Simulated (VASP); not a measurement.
# ZrS (Fm-3m) in VASP: a series of runs

The runs below take ZrS through single point, with LDA.

All numbers are computed with VASP 6.6.1; they aren't measurements. Logs are shortened: lines on timing, memory, paths and dates and some standing lists are left out, and cuts for length are marked.

### 1 The cell of the first run

Symmetry: Fm-3m, No. 225, cubic system. Conventional cell: a = 4.806 Å, b = 4.806 Å, c = 4.806 Å, α = 90.00°, β = 90.00°, γ = 90.00°. Within 3.2 Å of Zr (site symmetry m-3m) lie 6 S at 2.40 Å. Within 3.2 Å of S (site symmetry m-3m) lie 6 Zr at 2.40 Å.

### 2 Single point, LDA, collinear spin (13.87 Å³/atom)

INCAR

```
  PREC = Accurate
  ENCUT = 520
  EDIFF = 1E-6
  ISMEAR = 0
  SIGMA = 0.15
  LREAL = False
  LASPH = True
  NELM = 150
  ALGO = Normal
  ISIF = 2
  LWAVE = False
  LCHARG = True
  ISPIN = 2
  MAGMOM = 0.5 0
  LORBIT = 11
  NUPDOWN = 0.5
  LMAXMIX = 4
  GGA = CA
  LELF = True
  LVHAR = True
  NBANDS = 20
```

KPOINTS

```
Automatic mesh
0
Gamma
  16 16 16
```

POSCAR

```
ZrS
1.0
    0.0000000000      2.4028323044      2.4028323044
    2.4028323044      0.0000000000      2.4028323044
    2.4028323044      2.4028323044      0.0000000000
Zr S
1 1
Direct
    0.0000000000      0.0000000000      0.0000000000
    0.5000000000      0.5000000000      0.5000000000
```

Potentials or basis: VASP PAW LDA potentials, release 64 (Zr_sv, S).

Run with:

```sh
$ cat potpaw_LDA.64/Zr_sv/POTCAR potpaw_LDA.64/S/POTCAR > POTCAR
$ mpirun -np 1 vasp_std > vasp.out
```

OUTCAR:

```text
PREC = Accurate
   ENCUT = 520
   EDIFF = 1E-6
   ISMEAR = 0
   LREAL = False
   LASPH = True
   NELM = 150
   ISIF = 2
   ISPIN = 2
   LORBIT = 11
   NUPDOWN = 0.5
   GGA = CA

 ion  position               nearest neighbor table
   1  0.000  0.000  0.000-   2 2.40   2 2.40   2 2.40   2 2.40   2 2.40   2 2.40
   2  0.500  0.500  0.500-   1 2.40   1 2.40   1 2.40   1 2.40   1 2.40   1 2.40

  LATTYP: Found a face centered cubic cell.
 ALAT       =     4.8056646088

  Lattice vectors:

 A1 = (   0.0000000000,   2.4028323044,   2.4028323044)
 A2 = (   2.4028323044,   0.0000000000,   2.4028323044)
 A3 = (   2.4028323044,   2.4028323044,   0.0000000000)

Analysis of symmetry for initial positions (statically):
=====================================================================
 Subroutine PRICEL returns:
 Original cell was already a primitive cell.

 Routine SETGRP: Setting up the symmetry group for a
 face centered cubic supercell.

 Subroutine GETGRP returns: Found 48 space group operations
 (whereof 48 operations were pure point group operations)
 out of a pool of 48 trial point group operations.

The static configuration has the point symmetry O_h .

Analysis of symmetry for dynamics (positions and initial velocities):
=====================================================================
 Subroutine PRICEL returns:
 Original cell was already a primitive cell.

 Routine SETGRP: Setting up the symmetry group for a
 face centered cubic supercell.

 Subroutine GETGRP returns: Found 48 space group operations
 (whereof 48 operations were pure point group operations)
 out of a pool of 48 trial point group operations.

The dynamic configuration has the point symmetry O_h .

Analysis of structural, dynamic, and magnetic symmetry:
=====================================================================
 Subroutine PRICEL returns:
 Original cell was already a primitive cell.

 Routine SETGRP: Setting up the symmetry group for a
 face centered cubic supercell.

 Subroutine GETGRP returns: Found 48 space group operations
 (whereof 48 operations were pure point group operations)
 out of a pool of 48 trial point group operations.

The overall configuration has the point symmetry O_h .

 Subroutine INISYM returns: Found 48 space group operations
 (whereof 48 operations are pure point group operations),
 and found     1 'primitive' translations

----------------------------------------------------------------------------------------

                                     Primitive cell

  volume of cell :      27.7460

  direct lattice vectors                    reciprocal lattice vectors
     0.000000000  2.402832304  2.402832304    -0.208087763  0.208087763  0.208087763
     2.402832304  0.000000000  2.402832304     0.208087763 -0.208087763  0.208087763
     2.402832304  2.402832304  0.000000000     0.208087763  0.208087763 -0.208087763

  length of vectors
     3.398118033  3.398118033  3.398118033     0.360418579  0.360418579  0.360418579

  position of ions in fractional coordinates (direct lattice)
     0.000000000  0.000000000  0.000000000
     0.500000000  0.500000000  0.500000000

  ion indices of the primitive-cell ions
   primitive index   ion index
                 1           1
                 2           2

----------------------------------------------------------------------------------------

 KPOINTS: Automatic mesh

Automatic generation of k-mesh.
 Grid dimensions read from file:
 generate k-points for:   16   16   16

 Generating k-lattice:

  Cartesian coordinates                     Fractional coordinates (reciprocal lattice)
    -0.013005485  0.013005485  0.013005485     0.062500000  0.000000000  0.000000000
     0.013005485 -0.013005485  0.013005485     0.000000000  0.062500000  0.000000000
     0.013005485  0.013005485 -0.013005485     0.000000000  0.000000000  0.062500000

  Length of vectors
     0.022526161  0.022526161  0.022526161

  Shift w.r.t. Gamma in fractional coordinates (k-lattice)
     0.000000000  0.000000000  0.000000000

 Subroutine IBZKPT returns following result:
 ===========================================

 Found    145 irreducible k-points:

 Following reciprocal coordinates:
            Coordinates               Weight
  0.000000  0.000000  0.000000      1.000000
  0.062500  0.000000  0.000000      8.000000
  0.125000  0.000000  0.000000      8.000000
  0.187500  0.000000  0.000000      8.000000
  0.250000  0.000000  0.000000      8.000000
  0.312500  0.000000  0.000000      8.000000
[... 16 lines left out ...]
 -0.125000  0.062500  0.000000     24.000000
 -0.062500  0.062500  0.000000     12.000000
 [... further k-points ...]
   k-points           NKPTS =    145   k-points in BZ     NKDIM =    145   number of bands    NBANDS=     20
   number of dos      NEDOS =    301   number of ions     NIONS =      2
   total plane-waves  NPLWV =  21952
   dimension x,y,z NGX =    28 NGY =   28 NGZ =   28
   dimension x,y,z NGXF=    56 NGYF=   56 NGZF=   56
   ions per type =               1   1
   NGX,Y,Z   is equivalent  to a cutoff of  13.70, 13.70, 13.70 a.u.
   NGXF,Y,Z  is equivalent  to a cutoff of  27.40, 27.40, 27.40 a.u.
 SYSTEM =  unknown system
   PREC   = accura    normal or accurate (medium, high low for compatibility)
   ISTART =      0    job   : 0-new  1-cont  2-samecut
   ICHARG =      2    charge: 1-file 2-atom 10-const
   ISPIN  =      2    spin polarized calculation?
   LNONCOLLINEAR =      F non collinear calculations
   LSORBIT =      F    spin-orbit coupling
   LASPH  =      T    aspherical Exc in radial PAW
   ENCUT  =  520.0 eV  38.22 Ry    6.18 a.u.   6.32  6.32  6.32*2*pi/ulx,y,z
   NELM   =    150;   NELMIN=  2; NELMDL= -5     # of ELM steps
   EDIFF  = 0.1E-05   stopping-criterion for ELM
   LREAL  =      F    real-space projection
   EDIFFG = 0.1E-04   stopping-criterion for IOM
   NSW    =      0    number of steps for IOM
   IBRION =     -1    ionic relax: 0-MD 1-quasi-New 2-CG
   NFREE  =      0    steps in history (QN), initial steepest desc. (CG)
   ISIF   =      2    stress and relaxation
   ISYM   =      2    0-nonsym 1-usesym 2-fastsym
   POTIM  = 0.5000    time-step for ionic-motion
   TEBEG  =    0.0;   TEEND  =   0.0 temperature during run
   PSTRESS=    0.0 pullay stress
   NELECT =      18.0000    total number of electrons
   NUPDOWN=       0.5000    fix difference up-down
   EMIN   =  10.00;   EMAX   =-10.00  energy-range for DOS
   EFERMI =   0.00;   METHOD = LEGACY
   ISMEAR =     0;   SIGMA  =   0.15  broadening in eV -4-tet -1-fermi 0-gaus
   EFERMI_NEDOS =   21; number of points for ismear=-14 and -15
   IALGO  =     38    algorithm
   IMIX   =      4    mixing-type and parameters
     AMIX     =   0.40;   BMIX     =  1.00
     AMIX_MAG =   1.60;   BMIX_MAG =  1.00
  volume/ion in A,a.u.               =      13.87        93.62
  Fermi-wavevector in a.u.,A,eV,Ry     =   1.417203  2.678126 27.326834  2.008466
  Thomas-Fermi vector in A             =   2.538458
   LORBIT       =     11    0 simple, 1 ext, 2 COOP (PROOUT), +10 PAW based schemes
   GGA     = CA    functional components
   LHFCALC =     F    Hartree Fock is set to
   AEXX    =    0.0000 exact exchange contribution
   IVDW    =     0    specifies the selected vdW correction
   LEPSILON=     F    determine dielectric tensor
   LRPA    =     F    only Hartree local field effects (RPA)
 spin polarized calculation
 Gauss-broadening in eV      SIGMA  =   0.15
  energy-cutoff  :      520.00
  volume of cell :       27.75
 maximum number of plane-waves:       758
 NGX is ok and might be reduce to    28

 number of electron      18.0000001 magnetization       0.5000000

 Free energy of the ion-electron system (eV)
  ---------------------------------------------------
  ext. energy  EPLUGINS =         0.00000000
  ---------------------------------------------------
  free energy    TOTEN  =       -16.28487170 eV

  energy without entropy =      -16.27231112  energy(sigma->0) =      -16.27859141

 E-fermi :  13.6514     XC(G=0): -12.8333

 val. band max:       14.4883296775   @ k =  -0.2500   0.0625   0.0000
 cond. band min:      13.6585716176   @ k =   0.0625   0.0000   0.0000
 fundamental gap:     -0.8297580600
 Fermi energy:        14.4926326851

 spin component 1

 k-point     1 :       0.0000    0.0000    0.0000
  band No.  band energies     occupation
      1     -35.0472      1.00000
      2     -13.1553      1.00000
      3     -13.1553      1.00000
      4     -13.1553      1.00000
      5      -2.8348      1.00000
      6      10.6638      1.00000
[... 12 lines left out ...]
     19      34.8660      0.00000
     20      34.8660      0.00000
[... 507 lines left out ...]
 k-point    24 :      -0.0625    0.0625    0.0000
  band No.  band energies     occupation
      1     -35.0373      1.00000
      2     -13.2594      1.00000
      3     -13.1788      1.00000
      4     -13.1563      1.00000
      5      -2.5977      1.00000
      6       9.5002      1.00000
[... 12 lines left out ...]
     19      32.4678      0.00000
     20      33.8950      0.00000

 [... further k-points ...]

 spin component 2

 k-point     1 :       0.0000    0.0000    0.0000
  band No.  band energies     occupation
      1     -34.8940      1.00000
      2     -12.9826      1.00000
      3     -12.9826      1.00000
      4     -12.9826      1.00000
      5      -2.7012      1.00000
      6      10.7903      1.00000
[... 12 lines left out ...]
     19      35.0675      0.00000
     20      35.0676      0.00000
[... 507 lines left out ...]
 k-point    24 :      -0.0625    0.0625    0.0000
  band No.  band energies     occupation
      1     -34.8842      1.00000
      2     -13.0866      1.00000
      3     -13.0060      1.00000
      4     -12.9836      1.00000
      5      -2.4648      1.00000
      6       9.6437      1.00000
[... 12 lines left out ...]
     19      32.6352      0.00000
     20      34.0565      0.00000

 [... further k-points ...]

------------------------ aborting loop because EDIFF is reached ----------------------------------------

  FORCE on cell =-STRESS in cart. coord.  units (eV):
  Direction    XX          YY          ZZ          XY          YZ          ZX
  --------------------------------------------------------------------------------------
  -------------------------------------------------------------------------------------
  Total        8.4626651      8.4626651      8.4626651      0.0000000     -0.0000000     -0.0000000
  in kB      488.6718864    488.6718864    488.6718864      0.0000000     -0.0000000     -0.0000000
  external PRESSURE =     488.6718864 kB  Pullay stress =       0.0000000 kB

 VOLUME and BASIS-vectors are now :
 -----------------------------------------------------------------------------
  energy-cutoff  :      520.00
  volume of cell :       27.75
      direct lattice vectors                 reciprocal lattice vectors
     0.000000000  2.402832304  2.402832304    -0.208087763  0.208087763  0.208087763
     2.402832304  0.000000000  2.402832304     0.208087763 -0.208087763  0.208087763
     2.402832304  2.402832304  0.000000000     0.208087763  0.208087763 -0.208087763

 POSITION                                       TOTAL-FORCE (eV/Angst)
 -----------------------------------------------------------------------------------
      0.00000      0.00000      0.00000         0.000000     -0.000000      0.000000
      2.40283      2.40283      2.40283         0.000000      0.000000      0.000000
 -----------------------------------------------------------------------------------
    total drift:                                0.000000      0.000000      0.000000

  FREE ENERGIE OF THE ION-ELECTRON SYSTEM (eV)
  ---------------------------------------------------
  free  energy   TOTEN  =       -16.2848716997 eV

  energy  without entropy=      -16.2723111213  energy(sigma->0) =      -16.27859141

 total charge

# of ion       s       p       d       tot
------------------------------------------
    1        2.174   6.027   2.094  10.295
    2        1.327   2.596   0.000   3.923
--------------------------------------------------
tot          3.501   8.623   2.094  14.218

 magnetization (x)

# of ion       s       p       d       tot
------------------------------------------
    1        0.004   0.003   0.271   0.278
    2        0.003   0.033   0.000   0.036
--------------------------------------------------
tot          0.007   0.036   0.271   0.314
```

It took 75 s on 1 thread of Intel Xeon 6975P-C (Granite Rapids), shared host; peak memory 0.24 GiB.

What came out:

```yaml
Free_energy: -16.2849 eV
Pressure: 48.9 GPa
Net_moment: 0.50 μB per cell
Site_moments: Zr +0.28; S +0.04 μB
Valence_electrons_inside_the_program's_atomic_spheres: Zr 10.29; S 3.92
```

Caveat: the cell stands under pressure; the total moment is fixed, so each spin has its own Fermi level and the state may be an excited one.

### 3 Single point, LDA, collinear spin (13.87 Å³/atom)

INCAR

```
  PREC = Accurate
  ENCUT = 520
  EDIFF = 1E-7
  ISMEAR = 0
  SIGMA = 0.15
  LREAL = F
  LASPH = T
  NELM = 150
  ALGO = Normal
  ISIF = 2
  LWAVE = F
  LCHARG = F
  ISPIN = 2
  MAGMOM = 0.1 0
  LORBIT = 11
  NUPDOWN = 0.1
  LMAXMIX = 4
  GGA = CA
  NBANDS = 20
```

KPOINTS is that of step 2.

POSCAR is that of step 2.

Potentials or basis: VASP PAW LDA potentials, release 64 (Zr_sv, S).

Run with:

```sh
$ cat potpaw_LDA.64/Zr_sv/POTCAR potpaw_LDA.64/S/POTCAR > POTCAR
$ mpirun -np 1 vasp_std > vasp.out
```

Run time: 88 s. Hardware: 1 thread of Intel Xeon 6975P-C (Granite Rapids), shared host; peak memory 0.24 GiB.

The run converged. Its results:

```yaml
Free_energy: -16.3929 eV
Pressure: 48.0 GPa
Net_moment: 0.10 μB per cell
Site_moments: Zr +0.06; S +0.01 μB
Valence_electrons_inside_the_program's_atomic_spheres: Zr 10.29; S 3.92
```

Caveat: the cell stands under pressure; the total moment is fixed, so each spin has its own Fermi level and the state may be an excited one.
